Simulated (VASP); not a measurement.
Input of a VASP 6.6.1 run:

File INCAR:

```
  PREC = Accurate
  ENCUT = 600
  EDIFF = 1E-6
  ISMEAR = -1
  SIGMA = 0.1
  LREAL = False
  LASPH = True
  NELM = 120
  ALGO = Normal
  ISIF = 2
  LWAVE = False
  LCHARG = True
  GGA = PE
  LELF = True
  LVHAR = True
  NBANDS = 75
  GGA_COMPAT = False
```

KPOINTS

```
Automatic mesh
0
Gamma
  5 5 5
```

File POSCAR:

```
CdIn2O4
1.0
    0.0000000000      4.4759735483      4.4759735483
    4.4759735483      0.0000000000      4.4759735483
    4.4759735483      4.4759735483      0.0000000000
In O Cd
4 8 2
Direct
    0.6250000000      0.6250000000      0.6250000000
    0.1250000000      0.6250000000      0.6250000000
    0.6250000000      0.6250000000      0.1250000000
    0.6250000000      0.1250000000      0.6250000000
    0.8634629543      0.8634629543      0.8634629543
    0.8403888628      0.3865370457      0.3865370457
    0.8634629543      0.8634629543      0.4096111372
    0.3865370457      0.8403888628      0.3865370457
    0.4096111372      0.8634629543      0.8634629543
    0.3865370457      0.3865370457      0.3865370457
    0.8634629543      0.4096111372      0.8634629543
    0.3865370457      0.3865370457      0.8403888628
    0.0000000000      0.0000000000      0.0000000000
    0.2500000000      0.2500000000      0.2500000000
```

Potentials or basis: VASP PAW PBE potentials, release 64 (In_d, O, Cd).

Run with:

```sh
$ cat potpaw_PBE.64/In_d/POTCAR potpaw_PBE.64/O/POTCAR potpaw_PBE.64/Cd/POTCAR > POTCAR
$ mpirun -np 1 vasp_std > vasp.out
```

Problem. What does it give for the pressure?

Solution. 20.9 GPa.

Problem. Predict the largest force.

Solution. 0.067 eV/Å.

Problem. Estimate the band gap on the k mesh.

Solution. 1.40 eV (least direct gap 1.45 eV).

Forces on the atoms (eV/Å):
```
In   0.000  0.000  0.000
In   0.000  0.000  0.000
In   0.000  0.000  0.000
In   0.000  0.000  0.000
O   -0.038 -0.038 -0.038
O    0.038 -0.038 -0.038
O    0.038  0.038 -0.038
O   -0.038  0.038 -0.038
O   -0.038  0.038  0.038
O    0.038  0.038  0.038
O    0.038 -0.038  0.038
O   -0.038 -0.038  0.038
Cd   0.000  0.000  0.000
Cd   0.000  0.000  0.000
```

Caveat: the cell stands under pressure; spin-orbit coupling is left out, which moves the levels of the heavy elements; an odd mesh through Γ misses points on the zone boundary, where band edges can lie. Expect the measured gap to be larger: semilocal functionals such as PBE lack the derivative discontinuity.

The PBE single point behind this (14 atoms in its input) needed 6.4 min of wall time on one MPI rank of virtual AMD Turin. The host was shared with other jobs, which can slow a run.
